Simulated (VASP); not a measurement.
# Co2PdO4 in VASP: single point with PBEsol

Aim: the single point of Co2PdO4 with PBEsol.

All numbers are computed with VASP 6.6.1; they aren't measurements. Logs are shortened: lines on timing, memory, paths and dates and some standing lists are left out, and cuts for length are marked.

### 1 The cell of the first run

The cell holds a slab with vacuum, 7 atoms: a = 2.815 Å, b = 2.815 Å, c = 24.781 Å, α = 90.00°, β = 90.00°, γ = 120.00°.

### 2 Single point, PBEsol

Contents of INCAR:

```
SYSTEM = Co2PdO4
PREC = Accurate
ENCUT = 520
EDIFF = 1E-6
ISMEAR = 0
SIGMA = 0.1
LREAL = .FALSE.
LASPH = .TRUE.
NELM = 100
ALGO = Normal
ISIF = 2
LWAVE = .FALSE.
LCHARG = .TRUE.
LDIPOL = .TRUE.
IDIPOL = 3
DIPOL = 0.5 0.5 0.500
GGA = PS
LELF = .TRUE.
LVHAR = .TRUE.
LVACPOTAV = .TRUE.
NBANDS = 35
```

Contents of KPOINTS:

```
regular mesh
0
G
  12 12 1
  0 0 0
```

Contents of POSCAR:

```
Co2PdO4
1.0
    2.8149341055      0.0000000000      0.0000000000
   -1.4074670527      2.4378044453      0.0000000000
    0.0000000000      0.0000000000     24.7806301527
O Co Pd
4 2 1
Direct
    0.0000000000      0.0000000000      0.3430098407
    0.6666666667      0.3333333333      0.4199436431
    0.6666666667      0.3333333333      0.5799502231
    0.3333333333      0.6666666667      0.6548808179
    0.3333333333      0.6666666667      0.3814767419
    0.0000000000      0.0000000000      0.6194262589
    0.6666666667      0.3333333333      0.4999112170
```

Potentials or basis: VASP PAW PBE potentials, release 64 (O, Co, Pd).

The run is started by

```console
cat potpaw_PBE.64/O/POTCAR potpaw_PBE.64/Co/POTCAR potpaw_PBE.64/Pd/POTCAR > POTCAR
mpirun -np 1 vasp_std > vasp.out
```

OUTCAR:

```text
SYSTEM = Co2PdO4
   PREC = Accurate
   ENCUT = 520
   EDIFF = 1E-6
   ISMEAR = 0
   LREAL = .FALSE.
   LASPH = .TRUE.
   NELM = 100
   ISIF = 2
   GGA = PS

 ion  position               nearest neighbor table
   1  0.000  0.000  0.343-   5 1.88   5 1.88   5 1.88
   2  0.667  0.333  0.420-   5 1.88   5 1.88   5 1.88   7 1.98
   3  0.667  0.333  0.580-   6 1.90   6 1.90   6 1.90   7 1.98
   4  0.333  0.667  0.655-   6 1.85   6 1.85   6 1.85
   5  0.333  0.667  0.381-   2 1.88   1 1.88   2 1.88   1 1.88   1 1.88   2 1.88
   6  0.000  0.000  0.619-   4 1.85   4 1.85   4 1.85   3 1.90   3 1.90   3 1.90
   7  0.667  0.333  0.500-   2 1.98   3 1.98

  LATTYP: Found a hexagonal cell.
 ALAT       =     2.8149341055
 C/A-ratio  =     8.8032718437

  Lattice vectors:

 A1 = (   2.8149341055,   0.0000000000,   0.0000000000)
 A2 = (  -1.4074670527,   2.4378044453,   0.0000000000)
 A3 = (   0.0000000000,   0.0000000000,  24.7806301527)

Analysis of symmetry for initial positions (statically):
=====================================================================
 Subroutine PRICEL returns:
 Original cell was already a primitive cell.

 Routine SETGRP: Setting up the symmetry group for a
 hexagonal supercell.

 Subroutine GETGRP returns: Found  6 space group operations
 (whereof  6 operations were pure point group operations)
 out of a pool of 24 trial point group operations.

The static configuration has the point symmetry C_3v.

Analysis of symmetry for dynamics (positions and initial velocities):
=====================================================================
 Subroutine PRICEL returns:
 Original cell was already a primitive cell.

 Routine SETGRP: Setting up the symmetry group for a
 hexagonal supercell.

 Subroutine GETGRP returns: Found  6 space group operations
 (whereof  6 operations were pure point group operations)
 out of a pool of 24 trial point group operations.

The dynamic configuration has the point symmetry C_3v.

 Subroutine INISYM returns: Found  6 space group operations
 (whereof  6 operations are pure point group operations),
 and found     1 'primitive' translations

----------------------------------------------------------------------------------------

                                     Primitive cell

  volume of cell :     170.0511

  direct lattice vectors                    reciprocal lattice vectors
     2.814934105  0.000000000  0.000000000     0.355248103  0.205102588  0.000000000
    -1.407467053  2.437804445  0.000000000     0.000000000  0.410205175  0.000000000
     0.000000000  0.000000000 24.780630153     0.000000000  0.000000000  0.040354099

  length of vectors
     2.814934105  2.814934105 24.780630153     0.410205175  0.410205175  0.040354099

  position of ions in fractional coordinates (direct lattice)
     0.000000000  0.000000000  0.343009841
     0.666666667  0.333333333  0.419943643
     0.666666667  0.333333333  0.579950223
     0.333333333  0.666666667  0.654880818
     0.333333333  0.666666667  0.381476742
     0.000000000  0.000000000  0.619426259
     0.666666667  0.333333333  0.499911217

  ion indices of the primitive-cell ions
   primitive index   ion index
                 1           1
                 2           2
                 3           3
                 4           4
                 5           5
                 6           6
                 7           7

----------------------------------------------------------------------------------------

 KPOINTS: regular mesh

Automatic generation of k-mesh.
 Grid dimensions read from file:
 generate k-points for:   12   12    1

 Generating k-lattice:

  Cartesian coordinates                     Fractional coordinates (reciprocal lattice)
     0.029604009  0.017091882  0.000000000     0.083333333  0.000000000  0.000000000
     0.000000000  0.034183765  0.000000000     0.000000000  0.083333333  0.000000000
     0.000000000  0.000000000  0.040354099     0.000000000  0.000000000  1.000000000

  Length of vectors
     0.034183765  0.034183765  0.040354099

  Shift w.r.t. Gamma in fractional coordinates (k-lattice)
     0.000000000  0.000000000  0.000000000

 Subroutine IBZKPT returns following result:
 ===========================================

 Found     19 irreducible k-points:

 Following reciprocal coordinates:
            Coordinates               Weight
  0.000000  0.000000  0.000000      1.000000
  0.083333 -0.000000  0.000000      6.000000
  0.166667 -0.000000  0.000000      6.000000
  0.250000  0.000000  0.000000      6.000000
  0.333333 -0.000000  0.000000      6.000000
  0.416667 -0.000000  0.000000      6.000000
[... 11 lines left out ...]
  0.333333  0.250000  0.000000     12.000000
  0.333333  0.333333  0.000000      2.000000
   k-points           NKPTS =     19   k-points in BZ     NKDIM =     19   number of bands    NBANDS=     35
   number of dos      NEDOS =    301   number of ions     NIONS =      7
   total plane-waves  NPLWV = 110592
   dimension x,y,z NGX =    24 NGY =   24 NGZ =  192
   dimension x,y,z NGXF=    48 NGYF=   48 NGZF=  384
   ions per type =               4   2   1
   NGX,Y,Z   is equivalent  to a cutoff of  14.17, 14.17, 12.88 a.u.
   NGXF,Y,Z  is equivalent  to a cutoff of  28.35, 28.35, 25.76 a.u.
 SYSTEM =  Co2PdO4
   PREC   = accura    normal or accurate (medium, high low for compatibility)
   ISTART =      0    job   : 0-new  1-cont  2-samecut
   ICHARG =      2    charge: 1-file 2-atom 10-const
   ISPIN  =      1    spin polarized calculation?
   LNONCOLLINEAR =      F non collinear calculations
   LSORBIT =      F    spin-orbit coupling
   LASPH  =      T    aspherical Exc in radial PAW
   ENCUT  =  520.0 eV  38.22 Ry    6.18 a.u.   5.23  5.23 46.08*2*pi/ulx,y,z
   NELM   =    100;   NELMIN=  2; NELMDL= -5     # of ELM steps
   EDIFF  = 0.1E-05   stopping-criterion for ELM
   LREAL  =      F    real-space projection
   EDIFFG = 0.1E-04   stopping-criterion for IOM
   NSW    =      0    number of steps for IOM
   IBRION =     -1    ionic relax: 0-MD 1-quasi-New 2-CG
   NFREE  =      0    steps in history (QN), initial steepest desc. (CG)
   ISIF   =      2    stress and relaxation
   ISYM   =      2    0-nonsym 1-usesym 2-fastsym
   POTIM  = 0.5000    time-step for ionic-motion
   TEBEG  =    0.0;   TEEND  =   0.0 temperature during run
   PSTRESS=    0.0 pullay stress
   NELECT =      52.0000    total number of electrons
   NUPDOWN=      -1.0000    fix difference up-down
   EMIN   =  10.00;   EMAX   =-10.00  energy-range for DOS
   EFERMI =   0.00;   METHOD = LEGACY
   ISMEAR =     0;   SIGMA  =   0.10  broadening in eV -4-tet -1-fermi 0-gaus
   EFERMI_NEDOS =   21; number of points for ismear=-14 and -15
   IALGO  =     38    algorithm
   IMIX   =      4    mixing-type and parameters
     AMIX     =   0.40;   BMIX     =  1.00
     AMIX_MAG =   1.60;   BMIX_MAG =  1.00
  volume/ion in A,a.u.               =      24.29       163.94
  Fermi-wavevector in a.u.,A,eV,Ry     =   1.102934  2.084243 16.550985  1.216463
  Thomas-Fermi vector in A             =   2.239384
   LORBIT       =      0    0 simple, 1 ext, 2 COOP (PROOUT), +10 PAW based schemes
   GGA     = PS    functional components
   LHFCALC =     F    Hartree Fock is set to
   AEXX    =    0.0000 exact exchange contribution
   IVDW    =     0    specifies the selected vdW correction
   LEPSILON=     F    determine dielectric tensor
   LRPA    =     F    only Hartree local field effects (RPA)
 non-spin polarized calculation
 Gauss-broadening in eV      SIGMA  =   0.10
  energy-cutoff  :      520.00
  volume of cell :      170.05
 maximum number of plane-waves:      4624
 NGX is ok and might be reduce to    24
   NGX = 11   NGY = 11   NGZ = 93

 dipolmoment           0.000000      0.000000      0.006612 electrons x Angstroem

 number of electron      52.0000001 magnetization

 dipolmoment           0.000000      0.000000     -0.011280 electrons x Angstroem

 Free energy of the ion-electron system (eV)
  ---------------------------------------------------
  ext. energy  EPLUGINS =         0.00000000
  ---------------------------------------------------
  free energy    TOTEN  =       -48.66342866 eV

  energy without entropy =      -48.62854783  energy(sigma->0) =      -48.64598824

 E-fermi :  -1.8910     XC(G=0):  -5.4248

 val. band max:       -1.8931214041   @ k =   0.1667   0.0833   0.0000
 cond. band min:      -1.8822027810   @ k =   0.0833  -0.0000   0.0000
 fundamental gap:      0.0109186231
 Fermi energy:        -1.8909889452

 k-point     1 :       0.0000    0.0000    0.0000
  band No.  band energies     occupation
      1     -22.3892      2.00000
      2     -22.2183      2.00000
      3     -20.0577      2.00000
      4     -19.8336      2.00000
      5      -9.5391      2.00000
      6      -8.4794      2.00000
[... 27 lines left out ...]
     34       5.0340      0.00000
     35       5.4604      0.00000

 k-point     2 :       0.0833   -0.0000    0.0000
  band No.  band energies     occupation
      1     -22.3062      2.00000
      2     -22.1368      2.00000
      3     -20.0530      2.00000
      4     -19.8241      2.00000
      5      -9.5126      2.00000
      6      -8.4574      2.00000
[... 27 lines left out ...]
     34       5.2154      0.00000
     35       5.6467      0.00000

 k-point     3 :       0.1667   -0.0000    0.0000
  band No.  band energies     occupation
      1     -22.0731      2.00000
      2     -21.9071      2.00000
      3     -20.0420      2.00000
      4     -19.7969      2.00000
      5      -9.4543      2.00000
      6      -8.4865      2.00000
[... 27 lines left out ...]
     34       5.7512      0.00000
     35       6.1790      0.00000
[... 533 lines left out ...]
 k-point    18 :       0.3333    0.2500    0.0000
  band No.  band energies     occupation
      1     -20.9587      2.00000
      2     -20.7281      2.00000
      3     -19.9486      2.00000
      4     -19.5382      2.00000
      5      -9.0431      2.00000
      6      -8.8404      2.00000
[... 27 lines left out ...]
     34       9.4809      0.00000
     35      10.5802      0.00000

 k-point    19 :       0.3333    0.3333    0.0000
  band No.  band energies     occupation
      1     -20.9244      2.00000
      2     -20.6911      2.00000
      3     -19.9260      2.00000
      4     -19.5116      2.00000
      5      -8.9176      2.00000
      6      -8.6530      2.00000
[... 27 lines left out ...]
     34       8.8888      0.00000
     35      11.3311      0.00000

------------------------ aborting loop because EDIFF is reached ----------------------------------------

  FORCE on cell =-STRESS in cart. coord.  units (eV):
  Direction    XX          YY          ZZ          XY          YZ          ZX
  --------------------------------------------------------------------------------------
  -------------------------------------------------------------------------------------
  Total       -1.2530793     -1.2530793     -1.0032320     -0.0000000      0.0000000     -0.0000000
  in kB      -11.8061880    -11.8061880     -9.4521916     -0.0000000      0.0000000     -0.0000000
  external PRESSURE =     -11.0215225 kB  Pullay stress =       0.0000000 kB

 VOLUME and BASIS-vectors are now :
 -----------------------------------------------------------------------------
  energy-cutoff  :      520.00
  volume of cell :      170.05
      direct lattice vectors                 reciprocal lattice vectors
     2.814934105  0.000000000  0.000000000     0.355248103  0.205102588  0.000000000
    -1.407467053  2.437804445  0.000000000     0.000000000  0.410205175  0.000000000
     0.000000000  0.000000000 24.780630153     0.000000000  0.000000000  0.040354099

 POSITION                                       TOTAL-FORCE (eV/Angst)
 -----------------------------------------------------------------------------------
      0.00000      0.00000      8.50000        -0.000000     -0.000000      1.124644
      1.40747      0.81260     10.40647        -0.000000     -0.000000      0.180854
      1.40747      0.81260     14.37153        -0.000000      0.000000     -0.056009
     -0.00000      1.62520     16.22836        -0.000000     -0.000000      0.030117
     -0.00000      1.62520      9.45323         0.000000     -0.000000     -1.276758
      0.00000      0.00000     15.34977         0.000000     -0.000000     -0.005219
      1.40747      0.81260     12.38811         0.000000     -0.000000      0.002369
 -----------------------------------------------------------------------------------
    total drift:                               -0.000000      0.000000      0.000512

  FREE ENERGIE OF THE ION-ELECTRON SYSTEM (eV)
  ---------------------------------------------------
  free  energy   TOTEN  =       -48.6634286575 eV

  energy  without entropy=      -48.6285478313  energy(sigma->0) =      -48.64598824

 vacuum level on the upper side and lower side of the slab         5.440         5.770
```

Wall time 9.4 min (1 thread of Intel Xeon 8259CL, shared host); peak memory 0.39 GiB.

What came out:

```yaml
Free_energy: -48.6634 eV
Largest_force: 1.277 eV/Å
Band_gap_on_the_k_mesh: zero (bands 26 and 27 overlap by 0.21 eV)
```

Forces in eV/Å, atoms in the order of the input:
```
O    0.000  0.000  1.125
O    0.000  0.000  0.181
O    0.000  0.000 -0.056
O    0.000  0.000  0.030
Co   0.000  0.000 -1.277
Co   0.000  0.000 -0.005
Pd   0.000  0.000  0.002
```

Caveat: the PAW data sets were made with another functional, which shifts forces and pressure a little; the run has no spin polarisation; semilocal functionals often make such compounds metallic where correlation or magnetic order opens a gap, which also shifts bond lengths. With open d or f shells a metallic result of PBEsol can be an artefact of self-interaction; +U or a hybrid may open a gap.
